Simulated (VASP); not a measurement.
# MgO in VASP: a series of runs

Runs on MgO. Level: LDA. Tasks: single point.

All numbers are computed with VASP 6.6.1; they aren't measurements. Logs are shortened: lines on timing, memory, paths and dates and some standing lists are left out, and cuts for length are marked.

## Step 1: The cell of the first run

The cell holds a slab with vacuum, 2 atoms: a = 3.375 Å, b = 3.375 Å, c = 28.000 Å, α = 90.00°, β = 90.00°, γ = 120.00°.

## Step 2: Single point, LDA

File INCAR:

```
SYSTEM = MgO
ALGO     = Normal         ! electronic algorithm
DIPOL    = 0.5 0.5 0.500
EDIFF    = 1E-6           ! SCF threshold, eV
ENCUT    = 520            ! plane-wave cutoff, eV
GGA      = CA             ! functional
GGA_COMPAT= .FALSE.      
IDIPOL   = 3            
ISIF     = 2              ! what is computed and relaxed
ISMEAR   = 0              ! smearing method
LASPH    = .TRUE.         ! aspherical terms in the spheres
LCHARG   = .FALSE.        ! write CHGCAR
LDIPOL   = .TRUE.       
LREAL    = .FALSE.        ! projectors in reciprocal space
LWAVE    = .FALSE.        ! write WAVECAR
NBANDS   = 11             ! bands
NELM     = 120            ! most SCF steps
NELMDL   = -8           
PREC     = Accurate       ! precision mode
SIGMA    = 0.02           ! smearing width, eV
```

File KPOINTS:

```
k-points
0
G
  9 9 1
  0 0 0
```

File POSCAR:

```
MgO
1.0
    3.3750000000      0.0000000000      0.0000000000
   -1.6875000000      2.9228357378      0.0000000000
    0.0000000000      0.0000000000     28.0000000000
Mg O
1 1
Direct
    0.3333333333      0.6666666667      0.5025535714
    0.6666666667      0.3333333333      0.4974464286
```

Potentials or basis: VASP PAW LDA potentials, release 64 (Mg, O).

On the command line:

```bash
> cat potpaw_LDA.64/Mg/POTCAR potpaw_LDA.64/O/POTCAR > POTCAR
> mpirun -np 1 vasp_std > vasp.out
```

OUTCAR:

```text
SYSTEM = MgO
   EDIFF = 1E-6
   ENCUT = 520
   GGA = CA
   ISIF = 2
   ISMEAR = 0
   LASPH = .TRUE.
   LREAL = .FALSE.
   NELM = 120
   NELMDL = -8
   PREC = Accurate

 ion  position               nearest neighbor table
   1  0.333  0.667  0.503-   2 1.95   2 1.95   2 1.95
   2  0.667  0.333  0.497-   1 1.95   1 1.95   1 1.95

  LATTYP: Found a hexagonal cell.
 ALAT       =     3.3750000000
 C/A-ratio  =     8.2962962963

  Lattice vectors:

 A1 = (   3.3750000000,   0.0000000000,   0.0000000000)
 A2 = (  -1.6875000000,   2.9228357378,   0.0000000000)
 A3 = (   0.0000000000,   0.0000000000,  28.0000000000)

Analysis of symmetry for initial positions (statically):
=====================================================================
 Subroutine PRICEL returns:
 Original cell was already a primitive cell.

 Routine SETGRP: Setting up the symmetry group for a
 hexagonal supercell.

 Subroutine GETGRP returns: Found  6 space group operations
 (whereof  6 operations were pure point group operations)
 out of a pool of 24 trial point group operations.

The static configuration has the point symmetry C_3v.

Analysis of symmetry for dynamics (positions and initial velocities):
=====================================================================
 Subroutine PRICEL returns:
 Original cell was already a primitive cell.

 Routine SETGRP: Setting up the symmetry group for a
 hexagonal supercell.

 Subroutine GETGRP returns: Found  6 space group operations
 (whereof  6 operations were pure point group operations)
 out of a pool of 24 trial point group operations.

The dynamic configuration has the point symmetry C_3v.

 Subroutine INISYM returns: Found  6 space group operations
 (whereof  6 operations are pure point group operations),
 and found     1 'primitive' translations

----------------------------------------------------------------------------------------

                                     Primitive cell

  volume of cell :     276.2080

  direct lattice vectors                    reciprocal lattice vectors
     3.375000000  0.000000000  0.000000000     0.296296296  0.171066746  0.000000000
    -1.687500000  2.922835738  0.000000000     0.000000000  0.342133493  0.000000000
     0.000000000  0.000000000 28.000000000     0.000000000  0.000000000  0.035714286

  length of vectors
     3.375000000  3.375000000 28.000000000     0.342133493  0.342133493  0.035714286

  position of ions in fractional coordinates (direct lattice)
     0.333333333  0.666666667  0.502553571
     0.666666667  0.333333333  0.497446429

  ion indices of the primitive-cell ions
   primitive index   ion index
                 1           1
                 2           2

----------------------------------------------------------------------------------------

 KPOINTS: k-points

Automatic generation of k-mesh.
 Grid dimensions read from file:
 generate k-points for:    9    9    1

 Generating k-lattice:

  Cartesian coordinates                     Fractional coordinates (reciprocal lattice)
     0.032921811  0.019007416  0.000000000     0.111111111  0.000000000  0.000000000
     0.000000000  0.038014833  0.000000000     0.000000000  0.111111111  0.000000000
     0.000000000  0.000000000  0.035714286     0.000000000  0.000000000  1.000000000

  Length of vectors
     0.038014833  0.038014833  0.035714286

  Shift w.r.t. Gamma in fractional coordinates (k-lattice)
     0.000000000  0.000000000  0.000000000

 Subroutine IBZKPT returns following result:
 ===========================================

 Found     12 irreducible k-points:

 Following reciprocal coordinates:
            Coordinates               Weight
  0.000000  0.000000  0.000000      1.000000
  0.111111  0.000000  0.000000      6.000000
  0.222222  0.000000  0.000000      6.000000
  0.333333  0.000000  0.000000      6.000000
  0.444444  0.000000  0.000000      6.000000
  0.111111  0.111111  0.000000      6.000000
  0.222222  0.111111  0.000000     12.000000
  0.333333  0.111111  0.000000     12.000000
  0.444444  0.111111  0.000000      6.000000
  0.222222  0.222222  0.000000      6.000000
  0.333333  0.222222  0.000000     12.000000
  0.333333  0.333333  0.000000      2.000000
   k-points           NKPTS =     12   k-points in BZ     NKDIM =     12   number of bands    NBANDS=     11
   number of dos      NEDOS =    301   number of ions     NIONS =      2
   total plane-waves  NPLWV = 164640
   dimension x,y,z NGX =    28 NGY =   28 NGZ =  210
   dimension x,y,z NGXF=    56 NGYF=   56 NGZF=  420
   ions per type =               1   1
   NGX,Y,Z   is equivalent  to a cutoff of  13.79, 13.79, 12.47 a.u.
   NGXF,Y,Z  is equivalent  to a cutoff of  27.58, 27.58, 24.94 a.u.
 SYSTEM =  MgO
   PREC   = accura    normal or accurate (medium, high low for compatibility)
   ISTART =      0    job   : 0-new  1-cont  2-samecut
   ICHARG =      2    charge: 1-file 2-atom 10-const
   ISPIN  =      1    spin polarized calculation?
   LNONCOLLINEAR =      F non collinear calculations
   LSORBIT =      F    spin-orbit coupling
   LASPH  =      T    aspherical Exc in radial PAW
   ENCUT  =  520.0 eV  38.22 Ry    6.18 a.u.   6.28  6.28 52.06*2*pi/ulx,y,z
   NELM   =    120;   NELMIN=  2; NELMDL= -8     # of ELM steps
   EDIFF  = 0.1E-05   stopping-criterion for ELM
   LREAL  =      F    real-space projection
   EDIFFG = 0.1E-04   stopping-criterion for IOM
   NSW    =      0    number of steps for IOM
   IBRION =     -1    ionic relax: 0-MD 1-quasi-New 2-CG
   NFREE  =      0    steps in history (QN), initial steepest desc. (CG)
   ISIF   =      2    stress and relaxation
   ISYM   =      2    0-nonsym 1-usesym 2-fastsym
   POTIM  = 0.5000    time-step for ionic-motion
   TEBEG  =    0.0;   TEEND  =   0.0 temperature during run
   PSTRESS=    0.0 pullay stress
   NELECT =       8.0000    total number of electrons
   NUPDOWN=      -1.0000    fix difference up-down
   EMIN   =  10.00;   EMAX   =-10.00  energy-range for DOS
   EFERMI =   0.00;   METHOD = LEGACY
   ISMEAR =     0;   SIGMA  =   0.02  broadening in eV -4-tet -1-fermi 0-gaus
   EFERMI_NEDOS =   21; number of points for ismear=-14 and -15
   IALGO  =     38    algorithm
   IMIX   =      4    mixing-type and parameters
     AMIX     =   0.40;   BMIX     =  1.00
     AMIX_MAG =   1.60;   BMIX_MAG =  1.00
  volume/ion in A,a.u.               =     138.10       931.97
  Fermi-wavevector in a.u.,A,eV,Ry     =   0.502758  0.950076  3.439092  0.252766
  Thomas-Fermi vector in A             =   1.511937
   LORBIT       =      0    0 simple, 1 ext, 2 COOP (PROOUT), +10 PAW based schemes
   GGA     = CA    functional components
   LHFCALC =     F    Hartree Fock is set to
   AEXX    =    0.0000 exact exchange contribution
   IVDW    =     0    specifies the selected vdW correction
   LEPSILON=     F    determine dielectric tensor
   LRPA    =     F    only Hartree local field effects (RPA)
 non-spin polarized calculation
 Gauss-broadening in eV      SIGMA  =   0.02
  energy-cutoff  :      520.00
  volume of cell :      276.21
 maximum number of plane-waves:      7473
 NGX is ok and might be reduce to    28
   NGX = 13   NGY = 13   NGZ =105

 number of electron       7.9999999 magnetization

 dipolmoment           0.000000      0.000000     -0.071154 electrons x Angstroem

 Free energy of the ion-electron system (eV)
  ---------------------------------------------------
  ext. energy  EPLUGINS =         0.00000000
  ---------------------------------------------------
  free energy    TOTEN  =       -11.87587333 eV

  energy without entropy =      -11.87587333  energy(sigma->0) =      -11.87587333

 E-fermi :  -5.1364     XC(G=0):  -1.4044

 val. band max:       -5.2896465267   @ k =   0.3333   0.3333   0.0000
 cond. band min:      -2.2842789708   @ k =   0.0000   0.0000   0.0000
 fundamental gap:      3.0053675559
 Fermi energy:        -5.1364219093

 k-point     1 :       0.0000    0.0000    0.0000
  band No.  band energies     occupation
      1     -20.2397      2.00000
      2      -6.2229      2.00000
      3      -5.6638      2.00000
      4      -5.6638      2.00000
      5      -2.2843      0.00000
      6      -0.2026      0.00000
      7       0.1763      0.00000
      8       0.7346      0.00000
      9       1.1911      0.00000
     10       1.7445      0.00000
     11       1.8752      0.00000

 k-point     2 :       0.1111    0.0000    0.0000
  band No.  band energies     occupation
      1     -20.1979      2.00000
      2      -6.1536      2.00000
      3      -5.9675      2.00000
      4      -5.6940      2.00000
      5      -1.9393      0.00000
      6       0.0227      0.00000
      7       0.3831      0.00000
      8       0.9246      0.00000
      9       1.4160      0.00000
     10       1.9457      0.00000
     11       2.1035      0.00000

 k-point     3 :       0.2222    0.0000    0.0000
  band No.  band energies     occupation
      1     -20.0901      2.00000
      2      -6.6438      2.00000
      3      -5.8958      2.00000
      4      -5.7689      2.00000
      5      -1.1469      0.00000
      6       0.6572      0.00000
      7       0.9896      0.00000
      8       1.5019      0.00000
      9       2.0805      0.00000
     10       2.5411      0.00000
     11       2.7772      0.00000
[... 99 lines left out ...]
 k-point    11 :       0.3333    0.2222    0.0000
  band No.  band energies     occupation
      1     -19.8434      2.00000
      2      -7.2912      2.00000
      3      -6.4783      2.00000
      4      -5.3403      2.00000
      5       1.5578      0.00000
      6       2.8589      0.00000
      7       3.3831      0.00000
      8       4.0885      0.00000
      9       4.4569      0.00000
     10       4.8617      0.00000
     11       5.1864      0.00000

 k-point    12 :       0.3333    0.3333    0.0000
  band No.  band energies     occupation
      1     -19.8213      2.00000
      2      -6.9786      2.00000
      3      -6.9345      2.00000
      4      -5.2896      2.00000
      5       2.3222      0.00000
      6       2.8532      0.00000
      7       3.8233      0.00000
      8       4.4031      0.00000
      9       4.4110      0.00000
     10       5.8277      0.00000
     11       5.9150      0.00000

------------------------ aborting loop because EDIFF is reached ----------------------------------------

 vacuum level on the upper side and lower side of the slab       (xc-potential included)        -0.649         0.632

  FORCE on cell =-STRESS in cart. coord.  units (eV):
  Direction    XX          YY          ZZ          XY          YZ          ZX
  --------------------------------------------------------------------------------------
  -------------------------------------------------------------------------------------
  Total       -2.8497886     -2.8497886     -0.1346000     -0.0000000      0.0000000     -0.0000000
  in kB      -16.5305389    -16.5305389     -0.7807633     -0.0000000      0.0000000     -0.0000000
  external PRESSURE =     -11.2806137 kB  Pullay stress =       0.0000000 kB

 VOLUME and BASIS-vectors are now :
 -----------------------------------------------------------------------------
  energy-cutoff  :      520.00
  volume of cell :      276.21
      direct lattice vectors                 reciprocal lattice vectors
     3.375000000  0.000000000  0.000000000     0.296296296  0.171066746  0.000000000
    -1.687500000  2.922835738  0.000000000     0.000000000  0.342133493  0.000000000
     0.000000000  0.000000000 28.000000000     0.000000000  0.000000000  0.035714286

 POSITION                                       TOTAL-FORCE (eV/Angst)
 -----------------------------------------------------------------------------------
     -0.00000      1.94856     14.07150        -0.000000      0.000000     -0.813456
      1.68750      0.97428     13.92850         0.000000     -0.000000      0.813456
 -----------------------------------------------------------------------------------
    total drift:                                0.000000      0.000000     -0.000243

  FREE ENERGIE OF THE ION-ELECTRON SYSTEM (eV)
  ---------------------------------------------------
  free  energy   TOTEN  =       -11.8758733284 eV

  energy  without entropy=      -11.8758733284  energy(sigma->0) =      -11.87587333

 vacuum level on the upper side and lower side of the slab        -0.084         1.223
```

Run time: 37 s. Hardware: 1 thread of Intel Xeon 6975P-C (Granite Rapids), shared host; peak memory 0.32 GiB.

What came out:

| Property | Result |
| --- | --- |
| Free energy | -11.8759 eV |
| Largest force | 0.813 eV/Å |
| Band gap on the k mesh | 3.01 eV, indirect (least direct gap 3.38 eV) |

Forces in eV/Å, atoms in the order of the input:
```
Mg   0.000  0.000 -0.813
O    0.000  0.000  0.813
```

Levels at points of the mesh, in eV from the valence-band top:
```tsv
k point	band 2	band 3	band 4	band 5	band 6	band 7
(0.00, 0.00, 0.00)	-0.93	-0.37	-0.37	3.01	5.09	5.47
```

## Step 3: Single point, LDA

File INCAR:

```
SYSTEM = MgO
  ALGO = Normal
  DIPOL = 0.5 0.5 0.500
  EDIFF = 1E-6
  ENCUT = 520
  GGA_COMPAT = .False.
  IDIPOL = 3
  ISIF = 2
  ISMEAR = 0
  LASPH = .True.
  LCHARG = .False.
  LDIPOL = .True.
  LREAL = .False.
  LWAVE = .False.
  NBANDS = 11
  NELM = 120
  NELMDL = -8
  PREC = Accurate
  SIGMA = 0.02
```

File KPOINTS:

```
k-points
0
Gamma
  9 9 1
  0 0 0
```

File POSCAR:

```
MgO
1.0
    3.3750000000      0.0000000000      0.0000000000
   -1.6875000000      2.9228357378      0.0000000000
    0.0000000000      0.0000000000     28.0000000000
Mg O
1 1
Direct
    0.3333333333      0.6666666667      0.5076607143
    0.6666666667      0.3333333333      0.4923392857
```

Potentials or basis: VASP PAW LDA potentials, release 64 (Mg, O).

On the command line:

```bash
> cat potpaw_LDA.64/Mg/POTCAR potpaw_LDA.64/O/POTCAR > POTCAR
> mpirun -np 1 vasp_std > vasp.out
```

Run time: 37 s. Hardware: 1 thread of Intel Xeon 6975P-C (Granite Rapids), shared host; peak memory 0.32 GiB.

Results (log left out):

```
Free energy            : -11.4172 eV
Largest force          : 2.373 eV/Å
Band gap on the k mesh : 2.17 eV, indirect (least direct gap 2.32 eV)
```

Forces on the atoms (eV/Å):
```
Mg   0.000  0.000 -2.373
O    0.000  0.000  2.373
```

Levels at points of the mesh, in eV from the valence-band top:
| k point | band 2 | band 3 | band 4 | band 5 | band 6 | band 7 |
| --- | --- | --- | --- | --- | --- | --- |
| (0.00, 0.00, 0.00) | -1.13 | -0.15 | -0.15 | 2.17 | 4.30 | 4.79 |

[end of part 1 of 2]
